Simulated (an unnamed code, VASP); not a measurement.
# MgSnO2: VASP beside the unnamed code

```
CELL_PARAMETERS angstrom
1.58563 0.91546 6.19550
-1.58563 0.91546 6.19550
0.00000 -1.83093 6.19550
ATOMIC_POSITIONS crystal
Mg 0.00000 0.00000 0.00000
Sn 0.50000 0.50000 0.50000
O 0.60931 0.60931 0.60931
O 0.39069 0.39069 0.39069
```

Change from the starting cell: the structure that the rattled cell fell into.

Alike in both runs: functional PBE; k mesh 12 × 12 × 12; occupations gaussian, width 0.01 eV; no spin polarisation.

The unnamed code relaxed the structure, and its values are those at the end. VASP's run is a single point on that final structure, the one shown.

```csv
,VASP,unnamed code
version,VASP 6.6.1,unnamed code
potentials or method,"VASP PAW PBE potentials, release 64 (Mg, Sn_d, O)","scalar-relativistic, plane waves, PAW"
plane-wave cutoff (eV),520,420
valence electrons in the cell,28,36
```

The unnamed code gave:

| Property | Result |
| --- | --- |
| gap on the k mesh at the Fermi level (eV) | 0.18 |
| least direct gap on the mesh (eV) | 0.18 |
| pressure (GPa) | 0.0 |
| rms of the force components (eV/Å) | 0.000 |

Problem. What did VASP give for the same quantities?

Solution. gap on the k mesh at the Fermi level (eV): 0.18; least direct gap on the mesh (eV): 0.18; pressure (GPa): -0.1; rms of the force components (eV/Å): 0.034.

With one functional, cell and mesh, what is left measures potentials, basis and numerics. VASP's potentials hold 28 valence electrons a cell and the unnamed code's 36, so a difference there can come from the potentials and not from the codes.

Time and hardware:

- unnamed code: 32 s of wall time on 1 thread of an Arm Neoverse V2, started by `dft run input.yaml --threads 1 --pin off --max-ram 2048MiB --backend cpu --events-out ev --progress --plain --runs-dir out`.

Each run was timed once on a shared host, so it is rough. The unnamed code's time covers its whole relaxation, of 3 steps. The unnamed code was a development build. These times show the scale of the cost.
